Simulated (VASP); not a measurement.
# Si15SnC15 (a cell with a defect) in VASP: a series of runs

Runs on Si15SnC15 (a cell with a defect). Level: PBE. Tasks: single point.

Everything below comes from runs of VASP 6.6.1. Logs are shortened: lines on timing, memory, paths and dates and some standing lists are left out, and cuts for length are marked.

**1. The cell of the first run**

The cell holds a defect, 31 atoms: a = 7.586 Å, b = 7.586 Å, c = 7.586 Å, α = 109.47°, β = 109.47°, γ = 109.47°.

**2. Single point, PBE**

File INCAR:

```
SYSTEM = Si15SnC15
  PREC = Accurate
  ENCUT = 520
  EDIFF = 1E-6
  ISMEAR = -1
  SIGMA = 0.01
  LREAL = Auto
  LASPH = .True.
  NELM = 120
  ALGO = Normal
  ISIF = 2
  LWAVE = .False.
  LCHARG = .True.
  GGA = PE
  LELF = .True.
  LVHAR = .True.
  NBANDS = 88
  GGA_COMPAT = .False.
```

File KPOINTS:

```
Automatic mesh
0
Gamma
  1 1 1
  0 0 0
```

File POSCAR:

```
Si15SnC15
1.0
   -4.3797050000      4.3797050000     -4.3797050000
    4.3797050000      4.3797050000      4.3797050000
    4.3797050000     -4.3797050000     -4.3797050000
Si Sn C
15 1 15
Direct
    0.0177956050      0.0180634312      0.7534676422
   -0.0145202702      0.2362702511      0.4807971085
    0.0049777325      0.4990050700      0.2570321517
   -0.0107113379      0.7415335051      0.0081766923
    0.2354301260     -0.0152906417      0.4797147296
    0.2491127827      0.5110418396     -0.0046032781
    0.2519686828      0.7548144224      0.7496484352
    0.4992856825      0.0053930573      0.2570504178
    0.5108339489      0.2492312838     -0.0048986176
    0.4949575371      0.4952641788      0.7522255494
    0.5075460562      0.7667880599      0.5141548346
    0.7418650343     -0.0107153336      0.0084768266
    0.7541969151      0.2519699386      0.7496116748
    0.7664292458      0.5077248353      0.5140006005
    0.7396237874      0.7398718635      0.2534699255
    0.2421174485      0.2423006801      0.1844988418
    0.0015301259      0.2560945315      0.7435377497
    0.0149208680      0.5042966364      0.5088307318
   -0.0223539028      0.7294121408      0.2454237215
    0.2556862848      0.0018730714      0.7430114585
    0.1688050908      0.1683547180      0.3994242763
    0.2574901734      0.5433423027      0.2555124146
    0.2411832532      0.7677404072      0.0011790748
    0.5038483186      0.0149817168      0.5085151854
    0.5431171734      0.2577146178      0.2551975533
    0.4939336097      0.4941974402     -0.0000053657
    0.5023197909      0.7454198399      0.7561106285
    0.7302870855     -0.0214209633      0.2461906681
    0.7676348065      0.2408642820      0.0011885504
    0.7449433238      0.5023413677      0.7558789918
    0.7590279482      0.7593035376      0.5200254355
```

Potentials or basis: VASP PAW PBE potentials, release 64 (Si, Sn_d, C).

The run is started by

```
> cat potpaw_PBE.64/Si/POTCAR potpaw_PBE.64/Sn_d/POTCAR potpaw_PBE.64/C/POTCAR > POTCAR
> mpirun -np 1 vasp_gam > vasp.out
```

OUTCAR:

```text
SYSTEM = Si15SnC15
   PREC = Accurate
   ENCUT = 520
   EDIFF = 1E-6
   ISMEAR = -1
   LREAL = Auto
   LASPH = .True.
   NELM = 120
   ISIF = 2
   GGA = PE

 ion  position               nearest neighbor table
   1  0.018  0.018  0.753-  17 1.87  20 1.87  31 1.91  16 2.67   2 3.05   5 3.05   6 3.06   9 3.06
                             7 3.08  13 3.08  15 3.11
   2  0.985  0.236  0.481-  21 1.85  28 1.90  18 1.90  17 1.91  12 2.93   8 3.01   3 3.02  14 3.05
                             1 3.05  15 3.08  13 3.10   5 3.11  16 3.43
   3  0.005  0.499  0.257-  22 1.84  19 1.85  18 1.87  29 1.91   5 3.01   2 3.02   4 3.05   7 3.05
                             9 3.06  14 3.07  16 3.10  11 3.12   6 3.14  15 3.14  13 3.14
   4  0.989  0.742  0.008-  19 1.86  30 1.86  23 1.87   5 2.92  13 3.04   6 3.04   3 3.05  10 3.06
                            15 3.07  14 3.07  12 3.07  16 3.15
   5  0.235  0.985  0.480-  21 1.84  19 1.90  24 1.90  20 1.91   4 2.92   3 3.01   8 3.02  11 3.04
                             1 3.05  15 3.08   7 3.10   2 3.11  16 3.43
   6  0.249  0.511  0.995-  22 1.88  26 1.89  17 1.91  23 1.95  16 2.85  10 3.03   7 3.03   4 3.04
                            15 3.04   1 3.06   8 3.06  13 3.07   3 3.14
   7  0.252  0.755  0.750-  18 1.84  20 1.88  23 1.91  27 1.91  14 3.01   6 3.03  12 3.04  11 3.04
                             3 3.05   9 3.06   1 3.08   5 3.10  10 3.11   8 3.14
   8  0.499  0.005  0.257-  25 1.84  28 1.86  24 1.87  23 1.91   2 3.01   5 3.02  12 3.04  13 3.05
                             6 3.06  11 3.07  16 3.10  14 3.11  15 3.13   9 3.14   7 3.14
   9  0.511  0.249  0.995-  25 1.88  26 1.89  20 1.91  29 1.96  16 2.86  13 3.03  10 3.03  15 3.04
                            12 3.05   1 3.06   3 3.06   7 3.06   8 3.14
  10  0.495  0.495  0.752-  30 1.87  27 1.87  26 1.88  21 2.55   9 3.03   6 3.03  12 3.06   4 3.06
                            15 3.11  13 3.11   7 3.11
  11  0.508  0.767  0.514-  22 1.87  24 1.91  27 1.91  31 1.91  13 3.01   7 3.04   5 3.04  15 3.06
                            12 3.07   8 3.07   3 3.12  16 3.29
  12  0.742  0.989  0.008-  28 1.86  27 1.86  29 1.87   2 2.93   7 3.04   8 3.04   9 3.05  10 3.06
                            15 3.06  11 3.07   4 3.07  16 3.15
  13  0.754  0.252  0.750-  24 1.84  17 1.88  29 1.91  30 1.91  11 3.01   9 3.03   4 3.04  14 3.04
                             8 3.05   6 3.07   1 3.08   2 3.10  10 3.11   3 3.14
  14  0.766  0.508  0.514-  25 1.87  18 1.91  30 1.91  31 1.91   7 3.01  13 3.04   2 3.05  15 3.06
                             4 3.07   3 3.07   8 3.11  16 3.29
  15  0.740  0.740  0.253-  19 1.85  28 1.85  26 1.88  31 1.93   6 3.04   9 3.04  14 3.06  11 3.06
                            12 3.06   4 3.07   5 3.08   2 3.08  10 3.11   1 3.11   8 3.13   3 3.14
  16  0.242  0.242  0.184-  21 2.07  25 2.12  22 2.12   1 2.67   6 2.85   9 2.86   3 3.10   8 3.10
                            12 3.15   4 3.15  14 3.29  11 3.29   5 3.43   2 3.43
  17  0.002  0.256  0.744-   1 1.87  13 1.88   2 1.91   6 1.91
  18  0.015  0.504  0.509-   7 1.84   3 1.87   2 1.90  14 1.91
  19  0.978  0.729  0.245-  15 1.85   3 1.85   4 1.86   5 1.90
  20  0.256  0.002  0.743-   1 1.87   7 1.88   5 1.91   9 1.91
  21  0.169  0.168  0.399-   5 1.84   2 1.85  16 2.07  10 2.55
  22  0.257  0.543  0.256-   3 1.84  11 1.87   6 1.88  16 2.12
  23  0.241  0.768  0.001-   4 1.87   8 1.91   7 1.91   6 1.95
  24  0.504  0.015  0.509-  13 1.84   8 1.87   5 1.90  11 1.91
  25  0.543  0.258  0.255-   8 1.84  14 1.87   9 1.88  16 2.12
  26  0.494  0.494  1.000-  15 1.88  10 1.88   6 1.89   9 1.89
  27  0.502  0.745  0.756-  12 1.86  10 1.87  11 1.91   7 1.91
  28  0.730  0.979  0.246-  15 1.85   8 1.86  12 1.86   2 1.90
  29  0.768  0.241  0.001-  12 1.87   3 1.91  13 1.91   9 1.96
  30  0.745  0.502  0.756-   4 1.86  10 1.87  14 1.91  13 1.91
  31  0.759  0.759  0.520-   1 1.91  11 1.91  14 1.91  15 1.93

  LATTYP: Found a body centered cubic cell.
 ALAT       =     8.7594100000

  Lattice vectors:

 A1 = (  -4.3797050000,   4.3797050000,  -4.3797050000)
 A2 = (   4.3797050000,   4.3797050000,   4.3797050000)
 A3 = (   4.3797050000,  -4.3797050000,  -4.3797050000)

Analysis of symmetry for initial positions (statically):
=====================================================================
 Subroutine PRICEL returns:
 Original cell was already a primitive cell.

 Routine SETGRP: Setting up the symmetry group for a
 body centered cubic supercell.

 Subroutine GETGRP returns: Found  1 space group operations
 (whereof  1 operations were pure point group operations)
 out of a pool of 48 trial point group operations.

The static configuration has the point symmetry C_1 .

Analysis of symmetry for dynamics (positions and initial velocities):
=====================================================================
 Subroutine PRICEL returns:
 Original cell was already a primitive cell.

 Routine SETGRP: Setting up the symmetry group for a
 body centered cubic supercell.

 Subroutine GETGRP returns: Found  1 space group operations
 (whereof  1 operations were pure point group operations)
 out of a pool of 48 trial point group operations.

The dynamic configuration has the point symmetry C_1 .

[... 87 lines left out ...]
 KPOINTS: Automatic mesh

Automatic generation of k-mesh.
 Grid dimensions read from file:
 generate k-points for:    1    1    1

 Generating k-lattice:

  Cartesian coordinates                     Fractional coordinates (reciprocal lattice)
     0.000000000  0.114162940 -0.114162940     1.000000000  0.000000000  0.000000000
     0.114162940  0.114162940  0.000000000     0.000000000  1.000000000  0.000000000
     0.114162940  0.000000000 -0.114162940     0.000000000  0.000000000  1.000000000

  Length of vectors
     0.161450778  0.161450778  0.161450778

  Shift w.r.t. Gamma in fractional coordinates (k-lattice)
     0.000000000  0.000000000  0.000000000

 Subroutine IBZKPT returns following result:
 ===========================================

 Found      1 irreducible k-points:

 Following reciprocal coordinates:
            Coordinates               Weight
  0.000000  0.000000  0.000000      1.000000
   k-points           NKPTS =      1   k-points in BZ     NKDIM =      1   number of bands    NBANDS=     88
   number of dos      NEDOS =    301   number of ions     NIONS =     31
   total plane-waves  NPLWV = 175616
   dimension x,y,z NGX =    56 NGY =   56 NGZ =   56
   dimension x,y,z NGXF=   112 NGYF=  112 NGZF=  112
   ions per type =              15   1  15
   NGX,Y,Z   is equivalent  to a cutoff of  12.27, 12.27, 12.27 a.u.
   NGXF,Y,Z  is equivalent  to a cutoff of  24.55, 24.55, 24.55 a.u.
 SYSTEM =  Si15SnC15
   PREC   = accura    normal or accurate (medium, high low for compatibility)
   ISTART =      0    job   : 0-new  1-cont  2-samecut
   ICHARG =      2    charge: 1-file 2-atom 10-const
   ISPIN  =      1    spin polarized calculation?
   LNONCOLLINEAR =      F non collinear calculations
   LSORBIT =      F    spin-orbit coupling
   LASPH  =      T    aspherical Exc in radial PAW
   ENCUT  =  520.0 eV  38.22 Ry    6.18 a.u.  14.10 14.10 14.10*2*pi/ulx,y,z
   NELM   =    120;   NELMIN=  2; NELMDL= -5     # of ELM steps
   EDIFF  = 0.1E-05   stopping-criterion for ELM
   LREAL  =      T    real-space projection
   EDIFFG = 0.1E-04   stopping-criterion for IOM
   NSW    =      0    number of steps for IOM
   IBRION =     -1    ionic relax: 0-MD 1-quasi-New 2-CG
   NFREE  =      0    steps in history (QN), initial steepest desc. (CG)
   ISIF   =      2    stress and relaxation
   ISYM   =      2    0-nonsym 1-usesym 2-fastsym
   POTIM  = 0.5000    time-step for ionic-motion
   TEBEG  =    0.0;   TEEND  =   0.0 temperature during run
   PSTRESS=    0.0 pullay stress
   NELECT =     134.0000    total number of electrons
   NUPDOWN=      -1.0000    fix difference up-down
   EMIN   =  10.00;   EMAX   =-10.00  energy-range for DOS
   EFERMI =   0.00;   METHOD = LEGACY
   ISMEAR =    -1;   SIGMA  =   0.01  broadening in eV -4-tet -1-fermi 0-gaus
   EFERMI_NEDOS =   21; number of points for ismear=-14 and -15
   IALGO  =     38    algorithm
   IMIX   =      4    mixing-type and parameters
     AMIX     =   0.40;   BMIX     =  1.00
     AMIX_MAG =   1.60;   BMIX_MAG =  1.00
  volume/ion in A,a.u.               =      10.84        73.15
  Fermi-wavevector in a.u.,A,eV,Ry     =   1.204976  2.277074 19.755198  1.451966
  Thomas-Fermi vector in A             =   2.340685
   LORBIT       =      0    0 simple, 1 ext, 2 COOP (PROOUT), +10 PAW based schemes
   GGA     = PE    functional components
[... 5 lines left out ...]
 non-spin polarized calculation
  energy-cutoff  :      520.00
  volume of cell :      336.04
 maximum number of plane-waves:      4475
   NGX = 29   NGY = 29   NGZ = 29

 number of electron     133.9999999 magnetization

 Free energy of the ion-electron system (eV)
  ---------------------------------------------------
  ext. energy  EPLUGINS =         0.00000000
  ---------------------------------------------------
  free energy    TOTEN  =      -219.97093546 eV

  energy without entropy =     -219.97093546  energy(sigma->0) =     -219.97093546

 E-fermi :   9.5180     XC(G=0): -11.3248

 val. band max:        9.2708714279   @ k =   0.0000   0.0000   0.0000
 cond. band min:       9.8183605488   @ k =   0.0000   0.0000   0.0000
 fundamental gap:      0.5474891209
 Fermi energy:         9.5180167655

 k-point     1 :       0.0000    0.0000    0.0000
  band No.  band energies     occupation
      1     -12.3599      2.00000
      2     -12.2759      2.00000
      3     -12.2695      2.00000
      4     -12.1989      2.00000
      5     -12.1408      2.00000
      6      -7.1779      2.00000
[... 71 lines left out ...]
     78      13.3538      0.00000
     79      13.4326      0.00000
 [bands above 79 left out]

------------------------ aborting loop because EDIFF is reached ----------------------------------------

  FORCE on cell =-STRESS in cart. coord.  units (eV):
  Direction    XX          YY          ZZ          XY          YZ          ZX
  --------------------------------------------------------------------------------------
  -------------------------------------------------------------------------------------
  Total        8.4160244     15.0029687      8.5421151      1.2513727     -1.1532496      4.8684070
  in kB       40.1257350     71.5308224     40.7269072      5.9662669     -5.4984381     23.2114832
  external PRESSURE =      50.7944882 kB  Pullay stress =       0.0000000 kB

 VOLUME and BASIS-vectors are now :
 -----------------------------------------------------------------------------
  energy-cutoff  :      520.00
  volume of cell :      336.04
      direct lattice vectors                 reciprocal lattice vectors
    -4.379705000  4.379705000 -4.379705000     0.000000000  0.114162940 -0.114162940
     4.379705000  4.379705000  4.379705000     0.114162940  0.114162940  0.000000000
     4.379705000 -4.379705000 -4.379705000     0.114162940  0.000000000 -0.114162940

 POSITION                                       TOTAL-FORCE (eV/Angst)
 -----------------------------------------------------------------------------------
      3.30114     -3.14291     -3.29879        -0.140706      0.102338      0.135842
     -1.17557      3.24516     -5.38707         0.152229     -0.017501      0.208837
      3.28942      1.08157      1.03797         0.037635      0.106258      0.144169
     -1.04928      7.54468     -1.12091        -0.522776     -0.094529      0.246660
      5.38263      3.24284      1.18061        -0.192885     -0.029738     -0.239045
      5.50672     -1.03029     -3.21237        -0.062197     -0.113896     -0.075801
[... 23 lines left out ...]
      2.24800      2.15221     -4.37305        -0.128299     -0.178539      0.171542
      2.27877      4.37229     -2.27635        -0.071410      0.057426      0.067415
 -----------------------------------------------------------------------------------
    total drift:                                0.001408     -0.035922     -0.008929

  FREE ENERGIE OF THE ION-ELECTRON SYSTEM (eV)
  ---------------------------------------------------
  free  energy   TOTEN  =      -219.9709354622 eV

  energy  without entropy=     -219.9709354622  energy(sigma->0) =     -219.97093546
```

Run time: 2.5 min. Hardware: 1 thread of Intel Xeon 8259CL, shared host; peak memory 0.4 GiB.

What came out:

| Quantity | Value |
| --- | --- |
| Free energy | -219.9709 eV |
| Pressure | 5.1 GPa |
| Largest force | 3.820 eV/Å |

Forces in eV/Å, atoms in the order of the input:
```
Si  -0.141  0.102  0.136
Si   0.152 -0.018  0.209
Si   0.038  0.106  0.144
Si  -0.523 -0.095  0.247
Si  -0.193 -0.030 -0.239
Si  -0.062 -0.114 -0.076
Si  -0.043 -0.070  0.091
Si  -0.145  0.096 -0.040
Si   0.078 -0.113  0.065
Si  -0.159 -0.116  0.145
Si  -0.123 -0.046  0.064
Si  -0.229 -0.091  0.540
Si  -0.094 -0.060  0.036
Si  -0.065 -0.047  0.111
Si  -0.133  0.112  0.137
Sn  -0.041 -0.581  0.031
C    0.075 -0.035  0.036
C    0.109  0.077  0.257
C   -0.061  0.294  0.269
C   -0.034 -0.048 -0.102
C    2.665  1.019 -2.540
C   -0.055 -0.204  0.009
C   -0.042  0.016 -0.057
C   -0.267  0.082 -0.130
C   -0.018 -0.203  0.045
C   -0.096 -0.008  0.095
C   -0.185 -0.184  0.131
C   -0.277  0.255  0.082
C    0.069  0.022  0.066
C   -0.128 -0.179  0.172
C   -0.071  0.057  0.067
```

Stress tensor (GPa, compression positive):
```
 4.01  0.60  2.32
 0.60  7.15 -0.55
 2.32 -0.55  4.07
```

Caveat: the k points lie up to 1.01 Å⁻¹ apart; spin-orbit coupling is left out, which moves the levels of the heavy elements.

**3. Single point, PBE**

File INCAR:

```
ALGO = Normal
EDIFF = 1E-6
ENCUT = 520
GGA = PE
GGA_COMPAT = False
ISIF = 2
ISMEAR = -1
LASPH = True
LCHARG = True
LELF = True
LREAL = Auto
LVHAR = True
LWAVE = False
NBANDS = 88
NELM = 120
PREC = Accurate
SIGMA = 0.01
```

File KPOINTS:

```
k-points
0
Gamma
  1 1 1
```

File POSCAR:

```
Si15SnC15
1.0
   -4.3797050000      4.3797050000     -4.3797050000
    4.3797050000      4.3797050000      4.3797050000
    4.3797050000     -4.3797050000     -4.3797050000
Si Sn C
15 1 15
Direct
    0.0169003392      0.0172769627      0.7577623379
   -0.0100189396      0.2305834525      0.4788216330
    0.0045516764      0.4930417688      0.2566256175
   -0.0025130688      0.7576380144      0.0270416615
    0.2275057338     -0.0109253934      0.4746659878
    0.2483851081      0.5144860213     -0.0084589031
    0.2548442190      0.7564851971      0.7500246021
    0.4934343751      0.0051673572      0.2565966201
    0.5143086121      0.2484378514     -0.0088148631
    0.5007765363      0.5014975894      0.7574110585
    0.5089799427      0.7698359821      0.5161545127
    0.7583526744     -0.0031021496      0.0274060696
    0.7553431110      0.2546888432      0.7499646666
    0.7691772619      0.5092921784      0.5157292557
    0.7386247476      0.7388286426      0.2579739960
    0.2584211722      0.2589513449      0.1836488987
    0.0020912367      0.2535670781      0.7390824268
    0.0186248846      0.4971097368      0.5099559217
   -0.0246053102      0.7210244754      0.2522570584
    0.2527601745      0.0028234778      0.7376047017
    0.0616646555      0.0575193991      0.2413062067
    0.2615867964      0.5489278387      0.2536641166
    0.2375124580      0.7669887584     -0.0027189046
    0.4959960774      0.0188778696      0.5093664984
    0.5484000635      0.2619558852      0.2531163629
    0.4956539310      0.4959474439      0.0024151170
    0.5096004183      0.7542726051      0.7616866889
    0.7237501156     -0.0221913348      0.2540112861
    0.7674884496      0.2365820301     -0.0023731050
    0.7531357706      0.5093129560      0.7609825319
    0.7574631168      0.7579236501      0.5205800391
```

Potentials or basis: VASP PAW PBE potentials, release 64 (Si, Sn_d, C).

The run is started by

```
> cat potpaw_PBE.64/Si/POTCAR potpaw_PBE.64/Sn_d/POTCAR potpaw_PBE.64/C/POTCAR > POTCAR
> mpirun -np 1 vasp_gam > vasp.out
```

It took 2.5 min on 1 thread of Intel Xeon 8259CL, shared host; peak memory 0.4 GiB.

It converged, with:

| Quantity | Value |
| --- | --- |
| Free energy | -217.7599 eV |
| Pressure | 4.8 GPa |
| Largest force | 0.039 eV/Å |
| Band gap on the k mesh | 0.86 eV |

Forces on the atoms (eV/Å):
```
Si  -0.012  0.013  0.010
Si   0.010 -0.018  0.000
Si  -0.009 -0.005 -0.019
Si   0.000  0.005 -0.006
Si   0.006 -0.024 -0.019
Si  -0.015 -0.016  0.012
Si   0.004  0.016  0.020
Si   0.013  0.001  0.002
Si  -0.018 -0.010  0.024
Si   0.006  0.016 -0.009
Si   0.002  0.006  0.015
Si   0.014  0.015 -0.024
Si  -0.014  0.015 -0.009
Si  -0.009  0.008 -0.008
Si   0.014  0.034 -0.014
Sn   0.017 -0.004 -0.029
C   -0.010  0.006  0.007
C    0.024 -0.001 -0.006
C   -0.017  0.009  0.010
C   -0.011  0.002  0.010
C    0.023  0.019  0.005
C   -0.005 -0.028 -0.006
C    0.009  0.002 -0.014
C    0.012 -0.002 -0.011
C    0.004 -0.031  0.009
C   -0.011  0.002  0.010
C   -0.028  0.000  0.003
C   -0.001 -0.023  0.004
C    0.014  0.001 -0.004
C   -0.004 -0.003  0.030
C   -0.006 -0.005  0.007
```

Stress tensor (GPa, compression positive):
```
 0.14 -2.24  1.51
-2.24 14.69  2.50
 1.51  2.50 -0.50
```

Levels at points of the mesh, in eV from the valence-band top:
```tsv
k point	band 64	band 65	band 66	band 67	band 68	band 69	band 70	band 71
(0.00, 0.00, 0.00)	-0.98	-0.85	-0.58	0.00	0.86	1.50	1.63	1.87
```

Caveat: the k points lie up to 1.01 Å⁻¹ apart; spin-orbit coupling is left out, which moves the levels of the heavy elements.

[end of part 1 of 2]
